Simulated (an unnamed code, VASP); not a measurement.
## AlN in VASP and in the unnamed code

```
Al N
1.0
     3.01349    0.00000    0.00000
    -1.50675    2.60976    0.00000
     0.00000    0.00000    5.05526
Al N
2 2
Direct
  0.33333 0.66667 0.00070
  0.66667 0.33333 0.50070
  0.33333 0.66667 0.37430
  0.66667 0.33333 0.87430
```

Change from the starting cell: epitaxial_xy strain -3.0%.

Alike in both runs: task single point; functional HSE06; k mesh 6 × 6 × 4; no spin polarisation.

|  | VASP | unnamed code |
| --- | --- | --- |
| version | VASP 6.6.1 | unnamed code |
| potentials or method | VASP PAW PBE potentials, release 64 (Al, N) | plane waves, PAW |
| plane-wave cutoff (eV) | 520 | 420 |
| occupations | gaussian, width 0.01 eV | fixed |
| valence electrons in the cell | 16 | 16 |

|  | VASP | unnamed code | unnamed code less VASP |
| --- | --- | --- | --- |
| gap on the k mesh at the Fermi level (eV) | 6.04 | 6.05 | +0.006 |
| pressure (GPa) | 10.2 | 10.3 | +0.09 |
| traceless stress, the component that is largest in VASP (GPa) | -11.08 | -11.05 | +0.028 |

The unnamed code's warnings: stress exchange threshold loose, stress scf threshold loose.

Cost of the runs:

- unnamed code: 87 s of wall time on 4 threads of an Intel Xeon at 2.5 GHz (Skylake/Cascade Lake), started by `dft run input.yaml --threads 4 --pin off --max-ram 4608MiB --backend cpu --events-out ev --progress --plain --runs-dir out`.

Each run was timed once on a shared host, so it is rough. A run may also have computed things that aren't shown. The unnamed code was a development build. These times show the scale of the cost.
